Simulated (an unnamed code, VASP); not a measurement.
# ZrSiO4 in VASP and in the unnamed code

```xyz
36
Lattice="0.0000 6.6775 0.0000 6.6775 0.0000 0.0000 -3.3388 -3.3388 -9.0352" Properties=species:S:1:pos:R:3 pbc="T T T"
Zr   -0.0027    0.0015   -0.0062
Zr    3.3361    3.3403   -3.0179
Zr   -0.0026    0.0015   -6.0296
Zr   -0.0027    3.3401   -4.5238
Zr    3.3361    0.0016   -7.5355
Zr    3.3361    0.0015   -1.5121
Si   -0.0026    0.0013   -3.0179
Si    3.3360    3.3403   -6.0297
Si   -0.0027    0.0015   -9.0414
Si    3.3361    0.0016   -4.5238
Si   -0.0027    3.3402   -7.5355
Si   -0.0027    3.3401   -1.5120
O     3.3360    2.1124   -7.1146
O     3.3361    2.1124   -1.0911
O    -0.0026   -1.2265   -4.1029
O     4.5640    0.0016   -5.6087
O     1.2252    3.3403   -8.6205
O     1.2252    3.3401   -2.5970
O     2.1082    0.0017   -5.6087
O    -1.2306    3.3402   -8.6205
O     5.4469    3.3401   -2.5970
O    -0.0027    1.2292   -4.1028
O     3.3361   -2.1093   -7.1146
O     3.3361    4.5681   -1.0912
O     2.1082    3.3404   -4.9447
O    -1.2306    0.0016   -7.9565
O     5.4470    0.0014   -1.9330
O     3.3359    1.2294   -3.4388
O    -0.0028   -2.1094   -6.4506
O    -0.0028    4.5681   -0.4271
O     3.3362   -1.2263   -3.4389
O    -0.0026    2.1123   -6.4506
O    -0.0027    2.1123   -0.4271
O     1.2252    0.0013   -1.9329
O     4.5639    3.3402   -4.9447
O     1.2252    0.0015   -7.9565
```

Alike in both runs: functional PBE; k mesh 2 × 2 × 2; occupations gaussian, width 0.02 eV; no spin polarisation.

The unnamed code relaxed the structure, and its values are those at the end. VASP's run is a single point on that final structure, the one shown.

```csv
,VASP,unnamed code
version,VASP 6.6.1,unnamed code
potentials or method,"VASP PAW PBE potentials, release 64 (Zr_sv, Si, O), cutoff 600 eV","scalar-relativistic, plane waves, PAW"
valence electrons in the cell,240,240
```

```csv
,VASP,unnamed code,unnamed code less VASP
gap on the k mesh at the Fermi level (eV),4.62,4.62,+0.001
least direct gap on the mesh (eV),4.80,4.80,-0.004
rms of the force components (eV/Å),0.017,0.001,-0.0163
```

The functional is the same, so the differences come from potentials, cutoffs and numerics.

The k mesh is coarse, so the values compare programs but aren't converged.

Time and hardware:

- unnamed code: 28 s of wall time on 8 threads of an Arm Neoverse V1, started by `dft run input.yaml --threads 8 --pin off --max-ram 16384MiB --backend cpu --events-out ev --progress --plain --runs-dir out`.

Each run was timed once on a host shared with other jobs, which can slow it. The unnamed code's time covers its whole relaxation, of 5 steps. The unnamed code was a development build.
